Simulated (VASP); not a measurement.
Ge, 1 atom in the cell. It takes space group Fm-3m (No. 225, cubic). The conventional cell has a = 4.279 Å, b = 4.279 Å, c = 4.279 Å, α = 90.00°, β = 90.00°, γ = 90.00°. Within 4.0 Å of Ge (site symmetry m-3m) lie 12 Ge at 3.03 Å. 

```yaml
Program: VASP 6.6.1
Task: electric field gradients
Functional: PBE
Potentials_or_basis: VASP PAW PBE potentials, release 64 (Ge_d)
Cutoff: 520 eV
k_mesh: 16 × 16 × 16
Occupations: fermi-dirac, width 0.08 eV
Spin: no spin polarisation
Dipole_correction: no
Further_INCAR_settings: ALGO = Normal; EDIFF = 1e-08; NBANDS = 13
```

Potentials or basis: VASP PAW PBE potentials, release 64 (Ge_d).

The run is started by

```bash
$ cat potpaw_PBE.64/Ge_d/POTCAR > POTCAR
$ mpirun -np 1 vasp_std > vasp.out
```

Hardware: 1 thread of Intel(R) Xeon(R) 6975P-C (Granite Rapids), on a shared host.

Problem. Estimate the wall time of this run.

Solution. It took 13 s on 1 thread of Intel(R) Xeon(R) 6975P-C (Granite Rapids) (shared host), peak memory 0.16 GiB. Counts: scf iterations 14, k points 145.
